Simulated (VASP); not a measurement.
Here is a VASP 6.6.1 calculation.

File INCAR:

```
  PREC = Accurate
  ENCUT = 500
  EDIFF = 1E-6
  ISMEAR = 0
  SIGMA = 0.01
  LREAL = F
  LASPH = T
  NELM = 200
  ALGO = Normal
  ISIF = 2
  LWAVE = F
  LCHARG = F
  LMAXMIX = 4
  LDAU = T
  LDAUTYPE = 2
  LDAUL = -1 2
  LDAUU = 0 6.2
  LDAUJ = 0 0
  LDAUPRINT = 1
  GGA = PE
  NBANDS = 19
  GGA_COMPAT = F
```

The input KPOINTS:

```
Automatic mesh
0
Gamma
  9 9 5
```

The input POSCAR:

```
TiSe2
1.0
    3.5360000000      0.0000000000      0.0000000000
   -1.7680000000      3.0622658278      0.0000000000
    0.0000000000      0.0000000000      6.0040000000
Se Ti
2 1
Direct
    0.6666666667      0.3333333333      0.7448000000
    0.3333333333      0.6666666667      0.2552000000
    0.0000000000      0.0000000000      0.0000000000
```

Potentials or basis: VASP PAW PBE potentials, release 64 (Se, Ti_sv).

Launch:

```sh
$ cat potpaw_PBE.64/Se/POTCAR potpaw_PBE.64/Ti_sv/POTCAR > POTCAR
$ mpirun -np 1 vasp_std > vasp.out
```

**Question.** What does it give for the pressure?

**Answer.** 7.1 GPa.

**Question.** Predict the band gap on the k mesh.

**Answer.** 0.07 eV (least direct gap 0.71 eV).

Forces in eV/Å, atoms in the order of the input:
```
Se   0.000  0.000 -0.404
Se   0.000  0.000  0.404
Ti   0.000  0.000  0.000
```

Caveat: the cell stands under pressure; this functional lacks dispersion, which binds layers or chains, so the pressure and a relaxed spacing across them are unreliable. A k mesh can miss the band edges.

Run time: the PBE+U single point behind this (3 atoms in its input) took 56 s on one MPI rank of AMD EPYC 7R43 (Zen 3). The host was shared with other jobs, which can slow a run.
